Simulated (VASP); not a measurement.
# BeSiSb2 (R3m) in VASP: further runs, part 2 of 2

VASP 6.6.1. The steps go on from the part before.

## (3) Single point, r2SCAN

This run uses another cell than the first one, of 24.58 Å³/atom, 1.160 times its volume.

The input, POSCAR:

```
BeSiSb2
1.0
    2.0570180612      1.1876199314      6.7073880174
   -2.0570180612      1.1876199314      6.7073880174
    0.0000000000     -2.3752398628      6.7073880174
Be Si Sb
1 1 2
Direct
    1.0074036872      0.0074036872      0.0074036872
    0.4931321990      0.4931321990      0.4931321990
    0.3665508132      0.3665508132      0.3665508132
    0.8829133007      0.8829133007      0.8829133007
```

The input, INCAR.step1:

```
PREC = Accurate ; ENCUT = 520
ISMEAR = -1 ; SIGMA = 0.02
LREAL = False ; LASPH = True
NELM = 100 ; NBANDS = 16
GGA = PE ; ALGO = Normal
EDIFF = 1E-4 ; LWAVE = True
LCHARG = False
```

The input, INCAR.step2:

```
PREC = Accurate ; ENCUT = 520
EDIFF = 1E-7 ; ISMEAR = -1
SIGMA = 0.02 ; LREAL = False
LASPH = True ; NELM = 100
ALGO = Normal ; ISIF = 2
LWAVE = False ; LCHARG = True
METAGGA = R2SCAN ; LMIXTAU = True
LELF = True ; LVHAR = True
NBANDS = 16 ; ISTART = 1
```

The input, KPOINTS:

```
regular mesh
0
Gamma
  8 8 8
```

Potentials or basis: VASP PAW PBE potentials, release 64 (Be, Si, Sb).

Started as:

```bash
> cat potpaw_PBE.64/Be/POTCAR potpaw_PBE.64/Si/POTCAR potpaw_PBE.64/Sb/POTCAR > POTCAR
> cp INCAR.step1 INCAR
> mpirun -np 1 vasp_std > vasp.out
> cp INCAR.step2 INCAR
> mpirun -np 1 vasp_std > vasp.out
```

Run time: 19 min. Hardware: 1 thread of AMD EPYC 7R43 (Zen 3), shared host; peak memory 0.44 GiB.

The run converged. Its results:

```
Free energy            : -64.1086 eV
Pressure               : 0.3 GPa
Largest force          : 0.047 eV/Å
Band gap on the k mesh : zero (band 8 reaches 6.00 eV, above the bottom of band 9 at 5.63 eV)
```

Forces on the atoms (eV/Å):
```
Be   0.000  0.000 -0.003
Si   0.000  0.000 -0.007
Sb   0.000  0.000 -0.037
Sb   0.000  0.000  0.047
```

Stress tensor (GPa, compression positive):
```
0.27 0.00 0.00
0.00 0.27 0.00
0.00 0.00 0.37
```

Levels at points of the mesh, in eV from the Fermi level:
| k point | band 6 | band 7 | band 8 | band 9 | band 10 | band 11 |
| --- | --- | --- | --- | --- | --- | --- |
| (0.00, 0.00, 0.00) | -0.43 | 0.08 | 0.15 | 0.15 | 1.73 | 1.73 |
| (0.50, 0.00, 0.00) | -3.67 | -3.35 | -1.82 | 0.76 | 2.79 | 3.47 |
| (0.50, 0.50, 0.00) | -3.25 | -1.55 | -1.21 | -0.22 | 0.69 | 2.47 |
| (0.50, 0.50, 0.50) | -1.88 | -0.44 | -0.44 | 0.50 | 2.47 | 2.47 |

Caveat: the PAW data sets were made with another functional, which shifts forces and pressure a little; spin-orbit coupling is left out, which moves the levels of the heavy elements.

## (4) Single point, PBE

This run uses another cell than the first one, of 24.58 Å³/atom, 1.160 times its volume.

The input, INCAR:

```
ALGO = Normal
EDIFF = 1E-6
ENCUT = 520
GGA = PE
ISIF = 2
ISMEAR = -1
LASPH = T
LCHARG = F
LREAL = F
LWAVE = F
NBANDS = 16
NELM = 100
PREC = Accurate
SIGMA = 0.02
```

The input, KPOINTS:

```
k-points
0
Gamma
  8 8 8
```

POSCAR is that of step 3.

Started as:

```bash
> cat potpaw_PBE.64/Be/POTCAR potpaw_PBE.64/Si/POTCAR potpaw_PBE.64/Sb/POTCAR > POTCAR
> mpirun -np 1 vasp_std > vasp.out
```

Run time: 3.9 min. Hardware: 1 thread of AMD EPYC 7R43 (Zen 3), shared host; peak memory 0.42 GiB.

The run converged. Its results:

```
Free energy            : -16.9087 eV
Pressure               : 1.3 GPa
Largest force          : 0.215 eV/Å
Band gap on the k mesh : zero (band 8 reaches 6.06 eV, above the bottom of band 9 at 5.56 eV)
```

Forces on the atoms (eV/Å):
```
Be   0.000  0.000 -0.024
Si   0.000  0.000  0.016
Sb   0.000  0.000 -0.207
Sb   0.000  0.000  0.215
```

Stress tensor (GPa, compression positive):
```
1.18 0.00 0.00
0.00 1.18 0.00
0.00 0.00 1.43
```

Levels at points of the mesh, in eV from the Fermi level:
```csv
k point,band 4,band 5,band 6,band 7,band 8,band 9,band 10,band 11,band 12,band 13
"(0.00, 0.00, 0.00)",-1.76,-1.76,-0.34,-0.01,0.24,0.24,1.75,1.75,2.28,3.30
"(0.50, 0.00, 0.00)",-4.55,-3.87,-3.40,-3.02,-1.63,0.73,2.62,3.30,4.20,4.32
"(0.50, 0.50, 0.00)",-5.27,-3.25,-2.97,-1.35,-1.04,-0.26,0.63,2.30,2.92,3.60
"(0.50, 0.50, 0.50)",-3.75,-1.62,-1.62,-0.31,-0.31,0.41,2.44,2.44,2.75,4.44
```

Caveat: spin-orbit coupling is left out, which moves the levels of the heavy elements.

## (5) Single point, r2SCAN

This run uses another cell than the first one, of 24.58 Å³/atom, 1.160 times its volume.

POSCAR is that of step 4.

The input, INCAR.step1:

```
ALGO = Normal
EDIFF = 1E-4
ENCUT = 520
GGA = PE
ISMEAR = -1
LASPH = True
LCHARG = False
LREAL = False
LWAVE = True
NBANDS = 16
NELM = 100
PREC = Accurate
SIGMA = 0.02
```

The input, INCAR.step2:

```
ALGO = Normal
EDIFF = 1E-6
ENCUT = 520
ISIF = 2
ISMEAR = -1
ISTART = 1
LASPH = True
LCHARG = True
LELF = True
LMIXTAU = True
LREAL = False
LVHAR = True
LWAVE = False
METAGGA = R2SCAN
NBANDS = 16
NELM = 100
PREC = Accurate
SIGMA = 0.02
```

The input, KPOINTS:

```
k-points
0
Gamma
  6 6 6
```

Potentials or basis: VASP PAW PBE potentials, release 64 (Be, Si, Sb).

Started as:

```bash
> cat potpaw_PBE.64/Be/POTCAR potpaw_PBE.64/Si/POTCAR potpaw_PBE.64/Sb/POTCAR > POTCAR
> cp INCAR.step1 INCAR
> mpirun -np 1 vasp_std > vasp.out
> cp INCAR.step2 INCAR
> mpirun -np 1 vasp_std > vasp.out
```

OUTCAR:

```text
EDIFF = 1E-6
   ENCUT = 520
   ISIF = 2
   ISMEAR = -1
   ISTART = 1
   LASPH = True
   LREAL = False
   METAGGA = R2SCAN
   NELM = 100
   PREC = Accurate

 ion  position               nearest neighbor table
   1  0.007  0.007  0.007-   3 2.43   3 2.43   3 2.43   4 2.51
   2  0.493  0.493  0.493-   3 2.55   4 2.63   4 2.63   4 2.63
   3  0.367  0.367  0.367-   1 2.43   1 2.43   1 2.43   2 2.55
   4  0.883  0.883  0.883-   1 2.51   2 2.63   2 2.63   2 2.63

  LATTYP: Found a trigonal (rhomboedric) cell.
 ALAT       =     7.1155336006
 COS(alpha) =     0.8328558204
[... 647 lines left out ...]

 [... further k-points ...]
[... 5 lines left out ...]
  --------------------------------------------------------------------------------------
  -------------------------------------------------------------------------------------
  Total        0.1797698      0.1797698      0.2083254      0.0000000      0.0000000      0.0000000
  in kB        2.9295912      2.9295912      3.3949433      0.0000000      0.0000000      0.0000000
  external PRESSURE =       3.0847086 kB  Pullay stress =       0.0000000 kB

 VOLUME and BASIS-vectors are now :
 -----------------------------------------------------------------------------
  energy-cutoff  :      520.00
  volume of cell :       98.32
      direct lattice vectors                 reciprocal lattice vectors
     2.057018061  1.187619931  6.707388017     0.243070301  0.140336704  0.049696444
    -2.057018061  1.187619931  6.707388017    -0.243070301  0.140336704  0.049696444
     0.000000000 -2.375239863  6.707388017     0.000000000 -0.280673408  0.049696444

 POSITION                                       TOTAL-FORCE (eV/Angst)
 -----------------------------------------------------------------------------------
      0.00000      0.00000      0.14898         0.000000     -0.000000     -0.007221
      0.00000      0.00000      9.92289         0.000000      0.000000      0.008572
      0.00000      0.00000      7.37580         0.000000      0.000000     -0.043210
      0.00000      0.00000     17.76613         0.000000     -0.000000      0.041859
 -----------------------------------------------------------------------------------
    total drift:                               -0.000000      0.000000     -0.000254

  FREE ENERGIE OF THE ION-ELECTRON SYSTEM (eV)
  ---------------------------------------------------
  free  energy   TOTEN  =       -64.0992300798 eV

  energy  without entropy=      -64.0987959153  energy(sigma->0) =      -64.09901300
```

Run time: 7.9 min. Hardware: 1 thread of AMD EPYC 7R43 (Zen 3), shared host; peak memory 0.42 GiB.

What came out:

```yaml
Free_energy: -64.0992 eV
Pressure: 0.3 GPa
Largest_force: 0.043 eV/Å
Band_gap_on_the_k_mesh: zero (band 8 reaches 6.00 eV, above the bottom of band 9 at 5.64 eV)
```

Forces on the atoms (eV/Å):
```
Be   0.000  0.000 -0.007
Si   0.000  0.000  0.009
Sb   0.000  0.000 -0.043
Sb   0.000  0.000  0.042
```

Levels at points of the mesh, in eV from the Fermi level:
| k point | band 6 | band 7 | band 8 | band 9 | band 10 | band 11 |
| --- | --- | --- | --- | --- | --- | --- |
| (0.00, 0.00, 0.00) | -0.42 | 0.10 | 0.15 | 0.15 | 1.74 | 1.74 |
| (0.50, 0.00, 0.00) | -3.67 | -3.34 | -1.82 | 0.77 | 2.79 | 3.48 |
| (0.50, 0.50, 0.00) | -3.25 | -1.54 | -1.21 | -0.21 | 0.70 | 2.48 |
| (0.50, 0.50, 0.50) | -1.87 | -0.43 | -0.43 | 0.51 | 2.48 | 2.48 |

Caveat: the PAW data sets were made with another functional, which shifts forces and pressure a little; spin-orbit coupling is left out, which moves the levels of the heavy elements.

## (6) The runs side by side

```tsv
task	level	cell	k mesh	cutoff (eV)	gap on the mesh (eV)	pressure (GPa)	largest force (eV/Å)
relaxation of cell and atoms	PBE	relaxed from a = 6.779 Å, angles 33.6°, 4 atoms	8 × 8 × 8	600	none	0.0	-
single point	r2SCAN	a = 7.116 Å, angles 33.6°, 4 atoms	8 × 8 × 8	520	none	0.3	0.05
single point	PBE	a = 7.116 Å, angles 33.6°, 4 atoms	8 × 8 × 8	520	none	1.3	0.22
single point	r2SCAN	a = 7.116 Å, angles 33.6°, 4 atoms	6 × 6 × 6	520	none	0.3	0.04
```

Alike in all rows: potentials or basis VASP PAW PBE potentials, release 64 (Be, Si, Sb); no spin polarisation; smearing fermi-dirac 0.02 eV.

Caveats: spin-orbit coupling is left out, which moves the levels of the heavy elements; the PAW data sets were made with another functional, which shifts forces and pressure a little (some runs); the volume moved by over 15 % at a fixed basis, so the end points are rough (some runs).

Total energies depend on the potentials used, so only differences within one code and one set of settings carry meaning.
